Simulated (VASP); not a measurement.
Set up this calculation in VASP 6.6.1, as the native input.

```
Task                   : single point
Functional             : PBE
Potentials or basis    : VASP PAW PBE potentials, release 64 (Pb_d, Te)
Cutoff                 : 520 eV
k mesh                 : 6 × 6 × 4
Occupations            : gaussian, width 0.01 eV
Spin                   : no spin polarisation
Dipole correction      : no
Further INCAR settings : ALGO = Normal; EDIFF = 1e-06; NBANDS = 28
```

The structure of TePb lies in POSCAR:

```
TePb
1.0
    5.5847877569      0.0000000000      0.0000000000
   -2.7923938784      4.8365680722      0.0000000000
    0.0000000000      0.0000000000      6.6860789739
Pb Te
2 2
Direct
    0.3333333333      0.6666666667     -0.0620514360
    0.6666666667      0.3333333333      0.4379485640
    0.3333333333      0.6666666667      0.4370514360
    0.6666666667      0.3333333333      0.9370514360
```

One way to write it, as run:

INCAR

```
ALGO = Normal ; EDIFF = 1E-6
ENCUT = 520 ; GGA = PE
ISIF = 2 ; ISMEAR = 0
LASPH = True ; LCHARG = False
LREAL = False ; LWAVE = False
NBANDS = 28 ; NELM = 80
PREC = Accurate ; SIGMA = 0.01
```

KPOINTS

```
k-points
0
Gamma
  6 6 4
```

Potentials or basis: VASP PAW PBE potentials, release 64 (Pb_d, Te).

Launch:

```bash
$ cat potpaw_PBE.64/Pb_d/POTCAR potpaw_PBE.64/Te/POTCAR > POTCAR
$ mpirun -np 1 vasp_std > vasp.out
```

It gave:

```yaml
Pressure: -0.8 GPa
Band_gap_on_the_k_mesh: 1.17 eV
```

Caveat: the structure was generated, so it needn't be the stable form of TePb; spin-orbit coupling is left out, which moves the levels of the heavy elements.

Wall time 63 s on 1 thread of Intel(R) Xeon(R) Platinum 8488C (Sapphire Rapids), on a shared host, peak memory 0.33 GiB.
